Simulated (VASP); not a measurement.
# Se (R-3) in VASP: notebook, part 2 of 2

VASP 6.6.1. The steps go on from the part before.

## 3. Electric field gradients, PBE (26.96 Å³/atom)

This run uses another cell than the first one, of 26.96 Å³/atom.

File INCAR:

```
SYSTEM = Se
ALGO = Normal
EDIFF = 1E-8
ENCUT = 520
GGA = PE
ISIF = 2
ISMEAR = -1
LASPH = .TRUE.
LCHARG = .FALSE.
LEFG = .TRUE.
LREAL = .FALSE.
LWAVE = .FALSE.
NBANDS = 27
NELM = 80
PREC = Accurate
SIGMA = 0.01
```

File KPOINTS:

```
k-points
0
G
  6 6 6
  0 0 0
```

File POSCAR:

```
Se
1.0
    5.6428711972      3.2579132047      1.4664214464
   -5.6428711972      3.2579132047      1.4664214464
    0.0000000000     -6.5158264094      1.4664214464
Se
6
Direct
    0.2806600000      0.1625100000      0.9181800000
    0.9181800000      0.2806600000      0.1625100000
    0.1625100000      0.9181800000      0.2806600000
    0.7193400000      0.8374900000      0.0818200000
    0.0818200000      0.7193400000      0.8374900000
    0.8374900000      0.0818200000      0.7193400000
```

Potentials or basis: VASP PAW PBE potentials, release 64 (Se).

Run with:

```console
$ cat potpaw_PBE.64/Se/POTCAR > POTCAR
$ mpirun -np 1 vasp_std > vasp.out
```

OUTCAR:

```text
SYSTEM = Se
   EDIFF = 1E-8
   ENCUT = 520
   GGA = PE
   ISIF = 2
   ISMEAR = -1
   LASPH = .TRUE.
   LREAL = .FALSE.
   NELM = 80
   PREC = Accurate

 ion  position               nearest neighbor table
   1  0.281  0.163  0.918-   5 2.34   6 2.34
   2  0.918  0.281  0.163-   6 2.34   4 2.34
   3  0.163  0.918  0.281-   5 2.34   4 2.34
   4  0.719  0.837  0.082-   2 2.34   3 2.34
   5  0.082  0.719  0.837-   3 2.34   1 2.34
   6  0.837  0.082  0.719-   2 2.34   1 2.34

  LATTYP: Found a trigonal (rhomboedric) cell.
 ALAT       =     6.6788012140
 COS(alpha) =    -0.4276877573

  Lattice vectors:

 A1 = (   5.6428711972,   3.2579132047,   1.4664214464)
 A2 = (  -5.6428711972,   3.2579132047,   1.4664214464)
 A3 = (   0.0000000000,  -6.5158264094,   1.4664214464)

Analysis of symmetry for initial positions (statically):
=====================================================================
 Subroutine PRICEL returns:
 Original cell was already a primitive cell.

 Routine SETGRP: Setting up the symmetry group for a
 trigonal (rhombohedral) supercell.

[... 931 lines left out ...]
    total drift:                                0.000000     -0.000000     -0.000000

  FREE ENERGIE OF THE ION-ELECTRON SYSTEM (eV)
  ---------------------------------------------------
  free  energy   TOTEN  =       -20.6260591317 eV

  energy  without entropy=      -20.6260591317  energy(sigma->0) =      -20.62605913

 Electric field gradients (V/A^2)
---------------------------------------------------------------------
 ion       V_xx      V_yy      V_zz      V_xy      V_xz      V_yz
---------------------------------------------------------------------
   1     311.259  -104.285  -206.974  -132.866   141.261   346.694
   2    -115.464   322.438  -206.974  -113.503  -370.876   -51.012
   3     114.667    92.307  -206.974   246.369   229.616  -295.682
   4     311.259  -104.285  -206.974  -132.866   141.261   346.694
   5    -115.464   322.438  -206.974  -113.503  -370.876   -51.012
   6     114.667    92.307  -206.974   246.369   229.616  -295.682
---------------------------------------------------------------------

 Electric field gradients after diagonalization (V/A^2)
 (convention: |V_zz| > |V_xx| > |V_yy|)
----------------------------------------------------------------------
 ion       V_xx      V_yy      V_zz     asymmetry (V_yy - V_xx)/ V_zz
----------------------------------------------------------------------
   1     355.270   194.440  -549.710       0.293
   2     355.270   194.440  -549.710       0.293
   3     355.270   194.440  -549.710       0.293
   4     355.270   194.440  -549.710       0.293
   5     355.270   194.440  -549.710       0.293
   6     355.270   194.440  -549.710       0.293
----------------------------------------------------------------------

           NMR quadrupolar parameters

 Cq : quadrupolar parameter    Cq=e*Q*V_zz/h
 eta: asymmetry parameters     (V_yy - V_xx)/ V_zz
 Q  : nuclear electric quadrupole moment in mb (millibarn)
----------------------------------------------------------------------
 ion       Cq(MHz)       eta       Q (mb)
----------------------------------------------------------------------
   1      -1.329       0.293       1.000
   2      -1.329       0.293       1.000
   3      -1.329       0.293       1.000
   4      -1.329       0.293       1.000
   5      -1.329       0.293       1.000
   6      -1.329       0.293       1.000
----------------------------------------------------------------------
```

OSZICAR:

```text
N       E                     dE             d eps       ncg     rms          rms(c)
DAV:   1     0.199687902407E+03    0.19969E+03   -0.14728E+04  2160   0.112E+03
DAV:   2    -0.394965907993E+01   -0.20364E+03   -0.19696E+03  2756   0.190E+02
DAV:   3    -0.206555656364E+02   -0.16706E+02   -0.16565E+02  2862   0.591E+01
DAV:   4    -0.208542299813E+02   -0.19866E+00   -0.19824E+00  2549   0.737E+00
DAV:   5    -0.208559767284E+02   -0.17467E-02   -0.17464E-02  2611   0.718E-01    0.101E+01
DAV:   6    -0.206918894286E+02    0.16409E+00   -0.92998E-02  2440   0.149E+00    0.621E+00
DAV:   7    -0.206265978717E+02    0.65292E-01   -0.20019E-01  2375   0.216E+00    0.301E-01
DAV:   8    -0.206258277997E+02    0.77007E-03   -0.17334E-02  2358   0.648E-01    0.127E-01
DAV:   9    -0.206259949282E+02   -0.16713E-03   -0.49634E-04  2796   0.111E-01    0.457E-02
DAV:  10    -0.206260524704E+02   -0.57542E-04   -0.71660E-05  2376   0.450E-02    0.116E-02
DAV:  11    -0.206260583506E+02   -0.58802E-05   -0.10529E-05  2593   0.162E-02    0.545E-03
DAV:  12    -0.206260590742E+02   -0.72357E-06   -0.16966E-06  2482   0.683E-03    0.175E-03
DAV:  13    -0.206260591077E+02   -0.33559E-07   -0.31950E-07  2498   0.290E-03    0.674E-04
DAV:  14    -0.206260591395E+02   -0.31789E-07   -0.48351E-08  2562   0.108E-03    0.312E-04
DAV:  15    -0.206260591317E+02    0.78339E-08   -0.52845E-09  1460   0.358E-04
   1 F= -.20626059E+02 E0= -.20626059E+02  d E =-.266900E-11
```

stdout:

```text
POSCAR found type information on POSCAR Se
 POSCAR found :  1 types and       6 ions
 scaLAPACK will be used
 LDA part: xc-table for (Slater+PW92), standard interpolation
 POSCAR, INCAR and KPOINTS ok, starting setup
 FFT: planning ... GRIDC
 FFT: planning ... GRID_SOFT
 FFT: planning ... GRID
 WAVECAR not read
 entering main loop
ion   1
     0.0000499     2.2578172    -6.3083692     3.2957908    -2.7277234    -3.8842778
     0.0000687     2.2578171    -6.3083692     3.2957908    -2.7277234    -3.8842778
     0.0000946     2.2578171    -6.3083691     3.2957907    -2.7277234    -3.8842778
     0.0001302     2.2578171    -6.3083690     3.2957907    -2.7277233    -3.8842777

     0.0000499   121.3719640  -317.1493905   163.9699577  -129.3520950  -190.1015834
     0.0000687   121.3690187  -317.1417005   163.9659738  -129.3489333  -190.0969160
     0.0000946   121.3642463  -317.1292375   163.9595159  -129.3438068  -190.0893481
     0.0001302   121.3565519  -317.1091394   163.9491001  -129.3355361  -190.0771380
[... 45 lines left out ...]
ion   6
     0.0000499    -4.4927919     5.5164624     3.2957908    -4.0993463    -0.0131881
     0.0000687    -4.4927918     5.5164624     3.2957908    -4.0993463    -0.0131881
     0.0000946    -4.4927918     5.5164623     3.2957907    -4.0993462    -0.0131881
     0.0001302    -4.4927917     5.5164622     3.2957907    -4.0993461    -0.0131881

     0.0000499  -225.3187825   270.5968955   163.9699577  -209.9833815   -10.0604125
     0.0000687  -225.3132678   270.5903124   163.9659738  -209.9783026   -10.0601954
     0.0000946  -225.3043276   270.5796413   163.9595159  -209.9700725   -10.0598464
     0.0001302  -225.2899062   270.5624295   163.9491001  -209.9568024   -10.0592878
```

Run time: 3.2 min. Hardware: 1 thread of Intel Xeon 6975P-C (Granite Rapids), shared host; peak memory 0.39 GiB.

Results:

| Quantity | Value |
| --- | --- |
| Free energy | -20.6261 eV |
| Pressure | 4.1 GPa |
| Largest force | 0.748 eV/Å |
| Band gap on the k mesh | 1.23 eV (least direct gap 1.46 eV) |
| Largest electric field gradient by atom | Se -549.7 V/Å² |

Forces in eV/Å, atoms in the order of the input:
```
Se   0.222  0.525  0.484
Se  -0.565 -0.070  0.484
Se   0.343 -0.454  0.484
Se  -0.222 -0.525 -0.484
Se   0.565  0.070 -0.484
Se  -0.343  0.454 -0.484
```

Stress tensor (GPa, compression positive):
```
4.47 0.00 0.00
0.00 4.47 0.00
0.00 0.00 3.33
```

Levels at points of the mesh, in eV from the valence-band top:
| k point | band 14 | band 15 | band 16 | band 17 | band 18 | band 19 | band 20 | band 21 | band 22 | band 23 |
| --- | --- | --- | --- | --- | --- | --- | --- | --- | --- | --- |
| (0.00, 0.00, 0.00) | -1.33 | -0.82 | -0.82 | -0.72 | -0.72 | 1.79 | 1.79 | 2.66 | 2.84 | 2.84 |
| (0.50, 0.00, 0.00) | -1.54 | -1.36 | -0.94 | -0.38 | -0.36 | 1.73 | 1.90 | 2.66 | 3.08 | 3.20 |
| (0.50, 0.50, 0.00) | -1.50 | -1.47 | -1.21 | -0.94 | -0.39 | 1.50 | 1.76 | 2.33 | 3.05 | 3.47 |
| (0.50, 0.50, 0.50) | -1.57 | -1.57 | -1.34 | -1.34 | 0.00 | 1.46 | 1.46 | 1.88 | 3.61 | 4.35 |

Electric field gradients, principal values (V/Å²):
```
atom    least   middle  greatest (by size)
1 Se  194.440  355.270            -549.710
2 Se  194.440  355.270            -549.710
3 Se  194.440  355.270            -549.710
4 Se  194.440  355.270            -549.710
5 Se  194.440  355.270            -549.710
6 Se  194.440  355.270            -549.710
```

Caveat: the cell stands under pressure; this functional lacks dispersion, which holds the molecules together, so the pressure and a relaxed volume are unreliable; without QUAD_EFG the Cq values of the log hold for a quadrupole moment of 1 mb, not for the nuclei.

## 4. Electric field gradients, PBE (26.96 Å³/atom)

This run uses another cell than the first one, of 26.96 Å³/atom.

File INCAR:

```
ALGO = Normal ; EDIFF = 1E-8
ENCUT = 520 ; GGA = PE
ISIF = 2 ; ISMEAR = -1
LASPH = True ; LCHARG = False
LEFG = True ; LREAL = False
LWAVE = False ; NBANDS = 27
NELM = 60 ; PREC = Accurate
SIGMA = 0.01
```

File KPOINTS:

```
k-points
0
Gamma
  6 6 6
```

POSCAR is that of step 3.

Potentials or basis: VASP PAW PBE potentials, release 64 (Se).

Run with:

```console
$ cat potpaw_PBE.64/Se/POTCAR > POTCAR
$ mpirun -np 1 vasp_std > vasp.out
```

OUTCAR:

```text
EDIFF = 1E-8
   ENCUT = 520
   GGA = PE
   ISIF = 2
   ISMEAR = -1
   LASPH = True
   LREAL = False
   NELM = 60
   PREC = Accurate

 ion  position               nearest neighbor table
   1  0.281  0.163  0.918-   5 2.34   6 2.34
   2  0.918  0.281  0.163-   6 2.34   4 2.34
   3  0.163  0.918  0.281-   5 2.34   4 2.34
   4  0.719  0.837  0.082-   2 2.34   3 2.34
   5  0.082  0.719  0.837-   3 2.34   1 2.34
   6  0.837  0.082  0.719-   2 2.34   1 2.34

  LATTYP: Found a trigonal (rhomboedric) cell.
 ALAT       =     6.6788012140
 COS(alpha) =    -0.4276877573

  Lattice vectors:

 A1 = (   5.6428711972,   3.2579132047,   1.4664214464)
 A2 = (  -5.6428711972,   3.2579132047,   1.4664214464)
 A3 = (   0.0000000000,  -6.5158264094,   1.4664214464)

Analysis of symmetry for initial positions (statically):
=====================================================================
 Subroutine PRICEL returns:
 Original cell was already a primitive cell.

 Routine SETGRP: Setting up the symmetry group for a
 trigonal (rhombohedral) supercell.

 Subroutine GETGRP returns: Found  6 space group operations
 (whereof  6 operations were pure point group operations)
 out of a pool of 12 trial point group operations.

The static configuration has the point symmetry S_6 .

Analysis of symmetry for dynamics (positions and initial velocities):
=====================================================================
 Subroutine PRICEL returns:
 Original cell was already a primitive cell.

 Routine SETGRP: Setting up the symmetry group for a
 trigonal (rhombohedral) supercell.

[... 895 lines left out ...]
  Total        4.5099051      4.5099051      3.3586606      0.0000005      0.0000000      0.0000000
  in kB       44.6712686     44.6712686     33.2680234      0.0000045      0.0000000      0.0000000
  external PRESSURE =      40.8701869 kB  Pullay stress =       0.0000000 kB

 VOLUME and BASIS-vectors are now :
 -----------------------------------------------------------------------------
  energy-cutoff  :      520.00
  volume of cell :      161.75
      direct lattice vectors                 reciprocal lattice vectors
     5.642871197  3.257913205  1.466421446     0.088607374  0.051157491  0.227310733
    -5.642871197  3.257913205  1.466421446    -0.088607374  0.051157491  0.227310733
     0.000000000 -6.515826409  1.466421446     0.000000000 -0.102314983  0.227310733

 POSITION                                       TOTAL-FORCE (eV/Angst)
 -----------------------------------------------------------------------------------
      0.66671     -4.53889      1.99631         0.221875      0.524517      0.484402
      3.59744      2.84683      1.99631        -0.565182     -0.070109      0.484402
     -4.26415      1.69206      1.99631         0.343308     -0.454408      0.484402
     -0.66671      4.53889      2.40295        -0.221875     -0.524517     -0.484402
     -3.59744     -2.84683      2.40295         0.565182      0.070109     -0.484402
      4.26415     -1.69206      2.40295        -0.343308      0.454408     -0.484402
 -----------------------------------------------------------------------------------
    total drift:                                0.000000     -0.000000     -0.000000

  FREE ENERGIE OF THE ION-ELECTRON SYSTEM (eV)
  ---------------------------------------------------
  free  energy   TOTEN  =       -20.6260591317 eV

  energy  without entropy=      -20.6260591317  energy(sigma->0) =      -20.62605913

 Electric field gradients (V/A^2)
---------------------------------------------------------------------
 ion       V_xx      V_yy      V_zz      V_xy      V_xz      V_yz
---------------------------------------------------------------------
   1     311.259  -104.285  -206.974  -132.866   141.261   346.694
   2    -115.464   322.438  -206.974  -113.503  -370.876   -51.012
   3     114.667    92.307  -206.974   246.369   229.616  -295.682
   4     311.259  -104.285  -206.974  -132.866   141.261   346.694
   5    -115.464   322.438  -206.974  -113.503  -370.876   -51.012
   6     114.667    92.307  -206.974   246.369   229.616  -295.682
---------------------------------------------------------------------

 Electric field gradients after diagonalization (V/A^2)
 (convention: |V_zz| > |V_xx| > |V_yy|)
----------------------------------------------------------------------
 ion       V_xx      V_yy      V_zz     asymmetry (V_yy - V_xx)/ V_zz
----------------------------------------------------------------------
   1     355.270   194.440  -549.710       0.293
   2     355.270   194.440  -549.710       0.293
   3     355.270   194.440  -549.710       0.293
   4     355.270   194.440  -549.710       0.293
   5     355.270   194.440  -549.710       0.293
   6     355.270   194.440  -549.710       0.293
----------------------------------------------------------------------

           NMR quadrupolar parameters

 Cq : quadrupolar parameter    Cq=e*Q*V_zz/h
 eta: asymmetry parameters     (V_yy - V_xx)/ V_zz
 Q  : nuclear electric quadrupole moment in mb (millibarn)
----------------------------------------------------------------------
 ion       Cq(MHz)       eta       Q (mb)
----------------------------------------------------------------------
   1      -1.329       0.293       1.000
   2      -1.329       0.293       1.000
   3      -1.329       0.293       1.000
   4      -1.329       0.293       1.000
   5      -1.329       0.293       1.000
   6      -1.329       0.293       1.000
----------------------------------------------------------------------
```

Wall time 2.9 min (1 thread of Intel Xeon 6975P-C (Granite Rapids), shared host); peak memory 0.39 GiB.

What came out:

```
Free energy                             : -20.6261 eV
Pressure                                : 4.1 GPa
Largest force                           : 0.748 eV/Å
Band gap on the k mesh                  : 1.23 eV (least direct gap 1.46 eV)
Largest electric field gradient by atom : Se -549.7 V/Å²
```

Forces in eV/Å, atoms in the order of the input:
```
Se   0.222  0.525  0.484
Se  -0.565 -0.070  0.484
Se   0.343 -0.454  0.484
Se  -0.222 -0.525 -0.484
Se   0.565  0.070 -0.484
Se  -0.343  0.454 -0.484
```

Levels at points of the mesh, in eV from the valence-band top:
| k point | band 14 | band 15 | band 16 | band 17 | band 18 | band 19 | band 20 | band 21 | band 22 | band 23 |
| --- | --- | --- | --- | --- | --- | --- | --- | --- | --- | --- |
| (0.00, 0.00, 0.00) | -1.33 | -0.82 | -0.82 | -0.72 | -0.72 | 1.79 | 1.79 | 2.66 | 2.84 | 2.84 |
| (0.50, 0.00, 0.00) | -1.54 | -1.36 | -0.94 | -0.38 | -0.36 | 1.73 | 1.90 | 2.66 | 3.08 | 3.20 |
| (0.50, 0.50, 0.00) | -1.50 | -1.47 | -1.21 | -0.94 | -0.39 | 1.50 | 1.76 | 2.33 | 3.05 | 3.47 |
| (0.50, 0.50, 0.50) | -1.57 | -1.57 | -1.34 | -1.34 | 0.00 | 1.46 | 1.46 | 1.88 | 3.61 | 4.35 |

Electric field gradients, principal values (V/Å²):
| atom | least | middle | greatest (by size) |
| --- | --- | --- | --- |
| 1 Se | 194.440 | 355.270 | -549.710 |
| 2 Se | 194.440 | 355.270 | -549.710 |
| 3 Se | 194.440 | 355.270 | -549.710 |
| 4 Se | 194.440 | 355.270 | -549.710 |
| 5 Se | 194.440 | 355.270 | -549.710 |
| 6 Se | 194.440 | 355.270 | -549.710 |

Caveat: the cell stands under pressure; this functional lacks dispersion, which holds the molecules together, so the pressure and a relaxed volume are unreliable; without QUAD_EFG the Cq values of the log hold for a quadrupole moment of 1 mb, not for the nuclei. A k mesh can miss the band edges.
